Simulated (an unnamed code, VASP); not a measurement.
LiSi2B3: VASP beside the unnamed code

INCAR

```
SYSTEM = LiSi2B3
  PREC = Accurate
  ENCUT = 750
  EDIFF = 1E-6
  ISMEAR = 0
  SIGMA = 0.2
  LREAL = .FALSE.
  LASPH = .TRUE.
  NELM = 120
  ALGO = Normal
  ISIF = 2
  LWAVE = .FALSE.
  LCHARG = .TRUE.
  GGA = PE
  LELF = .TRUE.
  LVHAR = .TRUE.
  NBANDS = 32
  GGA_COMPAT = .FALSE.
```

The input KPOINTS:

```
Automatic mesh
0
G
  6 4 6
  0 0 0
```

Contents of POSCAR:

```
LiSi2B3
1.0
   -3.3818017161      0.0000000000      0.0000000000
    0.0000000000      5.8574523935      0.0000000000
    1.6909008581     -0.9762420656     -7.3627111642
Li Si B
2 4 6
Direct
    0.5000000000      0.5000000000      1.0000000000
    0.0000000000      0.0000000000      0.0000000000
    0.1348693098      0.7116231033      0.2697386195
    0.6348693098      0.2116231033      0.2697386195
    0.3651306902      0.7883768967      0.7302613805
    0.8651306902      0.2883768967      0.7302613805
    1.0000000000      1.0000000000      0.5000000000
    0.5000000000      0.5000000000      0.5000000000
    0.5000000000      1.0000000000      0.5000000000
    1.0000000000      0.5000000000      0.5000000000
    0.7500000000      0.7500000000      0.5000000000
    0.2500000000      0.2500000000      0.5000000000
```

Input for the unnamed code:

```yaml
crystal:
  lattice:
    - [-3.3818017161, 0.0, 0.0]
    - [0.0, 5.8574523935, 0.0]
    - [1.6909008581, -0.9762420656, -7.3627111642]
  atoms:
    - { symbol: Li, position: [0.5, 0.5, 1.0] }
    - { symbol: Li, position: [0.0, 0.0, 0.0] }
    - { symbol: Si, position: [0.1348693098, 0.7116231033, 0.2697386195] }
    - { symbol: Si, position: [0.6348693098, 0.2116231033, 0.2697386195] }
    - { symbol: Si, position: [0.3651306902, 0.7883768967, 0.7302613805] }
    - { symbol: Si, position: [0.8651306902, 0.2883768967, 0.7302613805] }
    - { symbol: B, position: [1.0, 1.0, 0.5] }
    - { symbol: B, position: [0.5, 0.5, 0.5] }
    - { symbol: B, position: [0.5, 1.0, 0.5] }
    - { symbol: B, position: [1.0, 0.5, 0.5] }
    - { symbol: B, position: [0.75, 0.75, 0.5] }
    - { symbol: B, position: [0.25, 0.25, 0.5] }
basis:
  ecutwfc: 420
kpoints:
  mp_grid: { grid: [6, 4, 6] }
hamiltonian:
  xc: pbe
scf:
  occupations: { method: gaussian, width: 0.2 }
  lower_state_search: "off"
output:
  forces: true
  stress: true
  eigenvalues: true
```

Alike in both runs: task single point; functional PBE; k mesh 6 × 4 × 6; occupations gaussian, width 0.2 eV; no spin polarisation.

```csv
,VASP,unnamed code
version,VASP 6.6.1,unnamed code
potentials or method,"VASP PAW PBE potentials, release 64 (Li_sv, Si, B)","scalar-relativistic, plane waves, PAW"
plane-wave cutoff (eV),750,420
valence electrons in the cell,40,40
```

|  | VASP | unnamed code | unnamed code less VASP |
| --- | --- | --- | --- |
| gap on the k mesh at the Fermi level (eV) | none | none | - |
| pressure (GPa) | -0.1 | -0.1 | +0.05 |
| traceless stress, the component that is largest in VASP (GPa) | -1.14 | -1.16 | -0.023 |
| rms of the force components (eV/Å) | 0.014 | 0.017 | +0.0027 |

Atom by atom the forces differ by 0.003 eV/Å (rms over components). A gap of «none» marks a metal or a gap that the smearing closes.

Time and hardware:

- unnamed code: 4.7 s of wall time on 1 thread of an AMD EPYC 9R45 (Zen 5), started by `dft run input.yaml --threads 1 --pin off --max-ram 2560MiB --backend cpu --events-out ev --progress --plain --runs-dir out`.

Each run was timed once on a host shared with other jobs, which can slow it. A time includes anything else that the run computed. The unnamed code was a development build.
